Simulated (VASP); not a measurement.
# NiO (P1) in VASP: further runs

Runs on NiO. Level: PBE. Tasks: single point.

All numbers are computed with VASP 6.6.1; they aren't measurements. Logs are shortened: lines on timing, memory, paths and dates and some standing lists are left out, and cuts for length are marked.

## 1. The cell of the first run

The typed cell holds 4 atoms: a = 2.857 Å, b = 2.927 Å, c = 4.173 Å, α = 88.83°, β = 89.22°, γ = 90.11°.

## 2. Single point, PBE, collinear spin, ferromagnetic start

Input file POSCAR:

```
NiO
1.0
   -2.0222470000      0.0197350000      2.0183020000
    2.0712740000      0.0299320000      2.0673300000
    0.0101970000      4.1729310000      0.0496670000
Ni O
2 2
Direct
    0.9932410000      0.9963180000      0.0104550000
    0.5396840000      0.5029000000      0.4793360000
    0.0081260000      0.9845580000      0.5187010000
    0.5111380000      0.5216410000      0.9975850000
```

Input file INCAR.step1:

```
SYSTEM = NiO
PREC = Accurate
ENCUT = 520
EDIFF = 1E-6
ISMEAR = -1
SIGMA = 0.1
LREAL = .FALSE.
LASPH = .TRUE.
NELM = 150
ALGO = Normal
ISIF = 2
LWAVE = .FALSE.
LCHARG = .TRUE.
ISPIN = 2
MAGMOM = 2 2 0 0
LMAXMIX = 4
GGA = PE
NBANDS = 28
```

Input file KPOINTS.step1:

```
Automatic mesh
0
Gamma
  6 6 4
  0.5 0 0.5
```

Input file INCAR.step2:

```
SYSTEM = NiO
PREC = Accurate
ENCUT = 520
EDIFF = 1E-6
ISMEAR = -5
SIGMA = 0.1
LREAL = .FALSE.
LASPH = .TRUE.
NELM = 150
ALGO = Normal
ISIF = 2
LWAVE = .FALSE.
LCHARG = .FALSE.
ISPIN = 2
MAGMOM = 2 2 0 0
LORBIT = 11
LMAXMIX = 4
GGA = PE
NBANDS = 28
NEDOS = 1001
ICHARG = 11
```

Input file KPOINTS.step2:

```
Automatic mesh
0
G
  9 9 6
  0 0 0
```

Potentials or basis: VASP PAW PBE potentials, release 64 (Ni, O).

Launch:

```bash
cat potpaw_PBE.64/Ni/POTCAR potpaw_PBE.64/O/POTCAR > POTCAR
cp INCAR.step1 INCAR
cp KPOINTS.step1 KPOINTS
mpirun -np 1 vasp_std > vasp.out
cp INCAR.step2 INCAR
cp KPOINTS.step2 KPOINTS
mpirun -np 1 vasp_std > vasp.out
```

OUTCAR:

```text
SYSTEM = NiO
   PREC = Accurate
   ENCUT = 520
   EDIFF = 1E-6
   ISMEAR = -5
   LREAL = .FALSE.
   LASPH = .TRUE.
   NELM = 150
   ISIF = 2
   ISPIN = 2
   LORBIT = 11
   GGA = PE
   ICHARG = 11

 ion  position               nearest neighbor table
   1  0.993  0.996  0.010-   4 1.96   4 2.03   3 2.05   4 2.07   3 2.12   4 2.13   2 2.72   2 2.79
                             2 2.89   2 2.94   2 2.96   2 2.98   2 3.05   2 3.08
   2  0.540  0.503  0.479-   3 1.95   4 2.01   3 2.03   3 2.08   3 2.15   4 2.17   1 2.72   1 2.79
                             1 2.89   1 2.94   1 2.96   1 2.98   1 3.05   1 3.08
   3  0.008  0.985  0.519-   2 1.95   2 2.03   1 2.05   2 2.08   1 2.12   2 2.15
   4  0.511  0.522  0.998-   1 1.96   2 2.01   1 2.03   1 2.07   1 2.13   2 2.17

  LATTYP: Found a triclinic cell.
 ALAT       =     2.8571691169
 B/A-ratio  =     1.4301666567
 C/A-ratio  =     2.0408711177
 COS(alpha) =     0.0003847737
 COS(beta)  =     0.5006417368
 COS(gamma) =     0.6978881101

  Lattice vectors:

 A1 = (  -2.0222470000,   0.0197350000,   2.0183020000)
 A2 = (   0.0490270000,   0.0496670000,   4.0856320000)
 A3 = (  -4.0833240000,   4.1627340000,   0.0006390000)

Analysis of symmetry for initial positions (statically):
=====================================================================
 Subroutine PRICEL returns:
 Original cell was already a primitive cell.

 Routine SETGRP: Setting up the symmetry group for a
 triclinic supercell.

 Subroutine GETGRP returns: Found  1 space group operations
 (whereof  1 operations were pure point group operations)
 out of a pool of  2 trial point group operations.

The static configuration has the point symmetry C_1 .

Analysis of symmetry for dynamics (positions and initial velocities):
=====================================================================
 Subroutine PRICEL returns:
 Original cell was already a primitive cell.

 Routine SETGRP: Setting up the symmetry group for a
 triclinic supercell.

 Subroutine GETGRP returns: Found  1 space group operations
 (whereof  1 operations were pure point group operations)
 out of a pool of  2 trial point group operations.

The dynamic configuration has the point symmetry C_1 .

Analysis of structural, dynamic, and magnetic symmetry:
=====================================================================
 Subroutine PRICEL returns:
 Original cell was already a primitive cell.

 Routine SETGRP: Setting up the symmetry group for a
 triclinic supercell.

 Subroutine GETGRP returns: Found  1 space group operations
 (whereof  1 operations were pure point group operations)
 out of a pool of  2 trial point group operations.

The overall configuration has the point symmetry C_1 .

 Subroutine INISYM returns: Found  1 space group operations
 (whereof  1 operations are pure point group operations),
 and found     1 'primitive' translations

----------------------------------------------------------------------------------------

                                     Primitive cell

  volume of cell :      34.8851

  direct lattice vectors                    reciprocal lattice vectors
    -2.022247000  0.019735000  2.018302000    -0.247249997 -0.002344652  0.247755642
     2.071274000  0.029932000  2.067330000     0.241399819 -0.003469091  0.241905583
     0.010197000  4.172931000  0.049667000    -0.000562219  0.239675688 -0.002906872

  length of vectors
     2.857169117  2.926589352  4.173239020     0.350029879  0.341766321  0.239693975

  position of ions in fractional coordinates (direct lattice)
     0.993241000  0.996318000  0.010455000
     0.539684000  0.502900000  0.479336000
     0.008126000  0.984558000  0.518701000
     0.511138000  0.521641000  0.997585000

  ion indices of the primitive-cell ions
   primitive index   ion index
                 1           1
                 2           2
                 3           3
                 4           4

----------------------------------------------------------------------------------------

 KPOINTS: Automatic mesh

Automatic generation of k-mesh.
 Grid dimensions read from file:
 generate k-points for:    9    9    6

 Generating k-lattice:

  Cartesian coordinates                     Fractional coordinates (reciprocal lattice)
    -0.027472222 -0.000260517  0.027528405     0.111111111 -0.000000000 -0.000000000
     0.026822202 -0.000385455  0.026878398     0.000000000  0.111111111  0.000000000
    -0.000093703  0.039945948 -0.000484479    -0.000000000  0.000000000  0.166666667

  Length of vectors
     0.038892209  0.037974036  0.039948996

  Shift w.r.t. Gamma in fractional coordinates (k-lattice)
     0.000000000  0.000000000  0.000000000

 TETIRR: Found   1456 inequivalent tetrahedra from     2916

 Subroutine IBZKPT returns following result:
 ===========================================

 Found    244 irreducible k-points:

 Following reciprocal coordinates:
            Coordinates               Weight
  0.000000  0.000000  0.000000      1.000000
  0.111111  0.000000 -0.000000      2.000000
  0.222222  0.000000  0.000000      2.000000
  0.333333  0.000000 -0.000000      2.000000
  0.444444  0.000000  0.000000      2.000000
  0.000000  0.111111 -0.000000      2.000000
[... 16 lines left out ...]
 -0.111111  0.222222 -0.000000      2.000000
  0.000000  0.333333  0.000000      2.000000
 [... further k-points ...]
   k-points           NKPTS =    244   k-points in BZ     NKDIM =    244   number of bands    NBANDS=     28
   number of dos      NEDOS =   1001   number of ions     NIONS =      4
   total plane-waves  NPLWV =  18432
   dimension x,y,z NGX =    24 NGY =   24 NGZ =   32
   dimension x,y,z NGXF=    48 NGYF=   48 NGZF=   64
   ions per type =               2   2
   NGX,Y,Z   is equivalent  to a cutoff of  13.96, 13.63, 12.75 a.u.
   NGXF,Y,Z  is equivalent  to a cutoff of  27.93, 27.27, 25.50 a.u.
 SYSTEM =  NiO
   PREC   = accura    normal or accurate (medium, high low for compatibility)
   ISTART =      0    job   : 0-new  1-cont  2-samecut
   ICHARG =     11    charge: 1-file 2-atom 10-const
   ISPIN  =      2    spin polarized calculation?
   LNONCOLLINEAR =      F non collinear calculations
   LSORBIT =      F    spin-orbit coupling
   LASPH  =      T    aspherical Exc in radial PAW
   ENCUT  =  520.0 eV  38.22 Ry    6.18 a.u.   5.31  5.44  7.76*2*pi/ulx,y,z
   NELM   =    150;   NELMIN=  2; NELMDL=  0     # of ELM steps
   EDIFF  = 0.1E-05   stopping-criterion for ELM
   LREAL  =      F    real-space projection
   EDIFFG = 0.1E-04   stopping-criterion for IOM
   NSW    =      0    number of steps for IOM
   IBRION =     -1    ionic relax: 0-MD 1-quasi-New 2-CG
   NFREE  =      0    steps in history (QN), initial steepest desc. (CG)
   ISIF   =      2    stress and relaxation
   ISYM   =      2    0-nonsym 1-usesym 2-fastsym
   POTIM  = 0.5000    time-step for ionic-motion
   TEBEG  =    0.0;   TEEND  =   0.0 temperature during run
   PSTRESS=    0.0 pullay stress
   NELECT =      32.0000    total number of electrons
   NUPDOWN=      -1.0000    fix difference up-down
   EMIN   =  10.00;   EMAX   =-10.00  energy-range for DOS
   EFERMI =   0.00;   METHOD = LEGACY
   ISMEAR =    -5;   SIGMA  =   0.10  broadening in eV -4-tet -1-fermi 0-gaus
   EFERMI_NEDOS =   21; number of points for ismear=-14 and -15
   IALGO  =     38    algorithm
   IMIX   =      4    mixing-type and parameters
     AMIX     =   0.40;   BMIX     =  1.00
     AMIX_MAG =   1.60;   BMIX_MAG =  1.00
  volume/ion in A,a.u.               =       8.72        58.85
  Fermi-wavevector in a.u.,A,eV,Ry     =   1.590663  3.005917 34.425584  2.530209
  Thomas-Fermi vector in A             =   2.689323
   LORBIT       =     11    0 simple, 1 ext, 2 COOP (PROOUT), +10 PAW based schemes
   GGA     = PE    functional components
   LHFCALC =     F    Hartree Fock is set to
   AEXX    =    0.0000 exact exchange contribution
   IVDW    =     0    specifies the selected vdW correction
   LEPSILON=     F    determine dielectric tensor
   LRPA    =     F    only Hartree local field effects (RPA)
 spin polarized calculation
 Fermi weights with tetrahedron method with Bloechl corrections
  energy-cutoff  :      520.00
  volume of cell :       34.89
 maximum number of plane-waves:       954
 NGX is ok and might be reduce to    24

 number of electron      32.0000000 magnetization       3.0753135

 Free energy of the ion-electron system (eV)
  ---------------------------------------------------
  ext. energy  EPLUGINS =         0.00000000
  ---------------------------------------------------
  free energy    TOTEN  =       -22.71159696 eV

  energy without entropy =      -22.71159696  energy(sigma->0) =      -22.71159696

 E-fermi :   8.5915     XC(G=0): -12.9313

 val. band max:        8.7227369611   @ k =   0.4444   0.0000   0.5000
 cond. band min:       8.5437011199   @ k =   0.2222  -0.2222   0.3333
 fundamental gap:     -0.1790358412
 Fermi energy:         8.5914562750

 spin component 1

 k-point     1 :       0.0000    0.0000    0.0000
  band No.  band energies     occupation
      1     -12.2976      1.00000
      2     -10.7843      1.00000
      3       1.1736      1.00000
      4       3.7597      1.00000
      5       3.9822      1.00000
      6       4.5160      1.00000
[... 20 lines left out ...]
     27      28.1899      0.00000
[... 691 lines left out ...]
      6       2.8182      1.00000
[... 20 lines left out ...]
     27      29.0374      0.00000
     28      29.3997      0.00000

 [... further k-points ...]

 spin component 2

 k-point     1 :       0.0000    0.0000    0.0000
  band No.  band energies     occupation
      1     -11.9181      1.00000
      2     -10.3305      1.00000
      3       1.4889      1.00000
      4       4.1917      1.00000
      5       4.4317      1.00000
      6       5.0650      1.00000
[... 20 lines left out ...]
     27      28.4100      0.00000
[... 691 lines left out ...]
      6       3.6765      1.00000
[... 20 lines left out ...]
     27      29.3100      0.00000
     28      29.5875      0.00000

 [... further k-points ...]
[... 5 lines left out ...]
  --------------------------------------------------------------------------------------
  -------------------------------------------------------------------------------------
  Total        2.3141514      1.9200856      3.3434793     -0.1572849     -0.2829112     -0.2554643
  in kB      106.2826785     88.1843045    153.5569071     -7.2236664    -12.9933413    -11.7327824
  external PRESSURE =     116.0079634 kB  Pullay stress =       0.0000000 kB

 VOLUME and BASIS-vectors are now :
 -----------------------------------------------------------------------------
  energy-cutoff  :      520.00
  volume of cell :       34.89
      direct lattice vectors                 reciprocal lattice vectors
    -2.022247000  0.019735000  2.018302000    -0.247249997 -0.002344652  0.247755642
     2.071274000  0.029932000  2.067330000     0.241399819 -0.003469091  0.241905583
     0.010197000  4.172931000  0.049667000    -0.000562219  0.239675688 -0.002906872

 POSITION                                       TOTAL-FORCE (eV/Angst)
 -----------------------------------------------------------------------------------
      0.05518      0.09305      4.06490        -0.029656     -0.504615      0.675714
     -0.04484      2.02594      2.15271         0.178802      0.777415     -0.670209
      2.02815      2.19413      2.07757        -0.000935     -0.239344      0.651531
      0.05699      4.18855      2.15958        -0.148210     -0.033456     -0.657035
 -----------------------------------------------------------------------------------
    total drift:                               -0.000464     -0.004764     -0.002726

  FREE ENERGIE OF THE ION-ELECTRON SYSTEM (eV)
  ---------------------------------------------------
  free  energy   TOTEN  =       -22.7115969624 eV

  energy  without entropy=      -22.7115969624  energy(sigma->0) =      -22.71159696

 total charge

# of ion       s       p       d       tot
------------------------------------------
    1        0.349   0.444   8.300   9.094
    2        0.352   0.449   8.290   9.091
    3        1.560   3.449   0.000   5.009
    4        1.560   3.441   0.000   5.001
--------------------------------------------------
tot          3.822   7.782  16.590  28.195

 magnetization (x)

# of ion       s       p       d       tot
------------------------------------------
    1        0.011   0.016   1.195   1.223
    2        0.010   0.019   1.411   1.441
    3        0.028   0.235   0.000   0.263
    4        0.027   0.214   0.000   0.241
--------------------------------------------------
tot          0.076   0.485   2.606   3.167
```

Run time: 12 min. Hardware: 1 thread of Intel Xeon 8259CL, shared host; peak memory 0.41 GiB.

What came out:

```yaml
Net_moment: 3.08 μB per cell
Site_moments: Ni +1.22, +1.44; O +0.26, +0.24 μB
Valence_electrons_inside_the_program's_atomic_spheres: Ni 9.09; O 5.01, 5.00
```

Levels at points of the mesh, in eV from the Fermi level:
Spin up:
| k point | band 15 | band 16 | band 17 | band 18 | band 19 | band 20 | band 21 | band 22 |
| --- | --- | --- | --- | --- | --- | --- | --- | --- |
| (0.00, 0.00, 0.00) | -2.30 | -1.95 | -1.55 | -1.51 | 1.66 | 6.38 | 10.61 | 12.54 |
| (0.00, 0.00, 0.50) | -1.74 | -1.34 | -1.29 | -1.10 | 5.10 | 5.74 | 12.30 | 13.66 |
Spin down:
```csv
k point,band 12,band 13,band 14,band 15,band 16,band 17
"(0.00, 0.00, 0.00)",-1.73,-0.82,-0.77,-0.74,-0.68,-0.25
"(0.00, 0.00, 0.50)",-1.08,-0.74,-0.64,-0.52,-0.28,0.19
```

Caveat: the k points lie up to 0.38 Å⁻¹ apart; semilocal functionals often make such compounds metallic where correlation or magnetic order opens a gap, which also shifts bond lengths.

## 3. Single point, PBE, collinear spin, antiferromagnetic start

POSCAR is that of step 2.

Input file INCAR.step1:

```
SYSTEM = NiO
PREC     = Accurate       ! precision mode
ENCUT    = 520            ! plane-wave cutoff, eV
EDIFF    = 1E-7           ! SCF threshold, eV
ISMEAR   = -1             ! smearing method
SIGMA    = 0.1            ! smearing width, eV
LREAL    = .False.        ! projectors in reciprocal space
LASPH    = .True.         ! aspherical terms in the spheres
NELM     = 150            ! most SCF steps
ALGO     = Normal         ! electronic algorithm
ISIF     = 2              ! what is computed and relaxed
LWAVE    = .False.        ! write WAVECAR
LCHARG   = .True.         ! write CHGCAR
ISPIN    = 2              ! spin polarisation
MAGMOM   = 2 -2 0 0       ! initial moments
LMAXMIX  = 4              ! l up to which the mixer works
GGA      = PE             ! functional
NBANDS   = 28             ! bands
```

KPOINTS.step1 is that of step 2.

Input file INCAR.step2:

```
SYSTEM = NiO
PREC     = Accurate       ! precision mode
ENCUT    = 520            ! plane-wave cutoff, eV
EDIFF    = 1E-7           ! SCF threshold, eV
ISMEAR   = -5             ! smearing method
SIGMA    = 0.1            ! smearing width, eV
LREAL    = .False.        ! projectors in reciprocal space
LASPH    = .True.         ! aspherical terms in the spheres
NELM     = 150            ! most SCF steps
ALGO     = Normal         ! electronic algorithm
ISIF     = 2              ! what is computed and relaxed
LWAVE    = .False.        ! write WAVECAR
LCHARG   = .False.        ! write CHGCAR
ISPIN    = 2              ! spin polarisation
MAGMOM   = 2 -2 0 0       ! initial moments
LORBIT   = 10             ! projections on sites
LMAXMIX  = 4              ! l up to which the mixer works
GGA      = PE             ! functional
NEDOS    = 2001           ! points of the DOS
ICHARG   = 11             ! starting density
```

Input file KPOINTS.step2:

```
regular mesh
0
Gamma
  9 9 6
  0 0 0
```

Potentials or basis: VASP PAW PBE potentials, release 64 (Ni, O).

Launch:

```bash
cat potpaw_PBE.64/Ni/POTCAR potpaw_PBE.64/O/POTCAR > POTCAR
cp INCAR.step1 INCAR
cp KPOINTS.step1 KPOINTS
mpirun -np 1 vasp_std > vasp.out
cp INCAR.step2 INCAR
cp KPOINTS.step2 KPOINTS
mpirun -np 1 vasp_std > vasp.out
```

Run time: 11 min. Hardware: 1 thread of Intel Xeon 8259CL, shared host; peak memory 0.35 GiB.

Results (log left out):

```
Net moment                                            : -0.51 μB per cell
Site moments                                          : Ni +0.99, -1.38; O -0.13, +0.01 μB
Valence electrons inside the program's atomic spheres : Ni 9.10, 9.11; O 5.00, 4.99
```

Levels at points of the mesh, in eV from the Fermi level:
Spin up:
```csv
k point,band 14,band 15,band 16,band 17,band 18,band 19
"(0.00, 0.00, 0.00)",-2.02,-1.02,-0.97,-0.48,-0.09,1.82
"(0.00, 0.00, 0.50)",-1.12,-0.88,-0.80,-0.46,0.51,5.34
```
Spin down:
```tsv
k point	band 13	band 14	band 15	band 16	band 17	band 18	band 19	band 20
(0.00, 0.00, 0.00)	-2.29	-2.15	-1.07	-1.04	-0.66	-0.46	1.76	6.54
(0.00, 0.00, 0.50)	-1.67	-1.59	-0.84	-0.82	-0.64	0.27	5.22	5.92
```

Caveat: the k points lie up to 0.38 Å⁻¹ apart; semilocal functionals often make such compounds metallic where correlation or magnetic order opens a gap, which also shifts bond lengths.
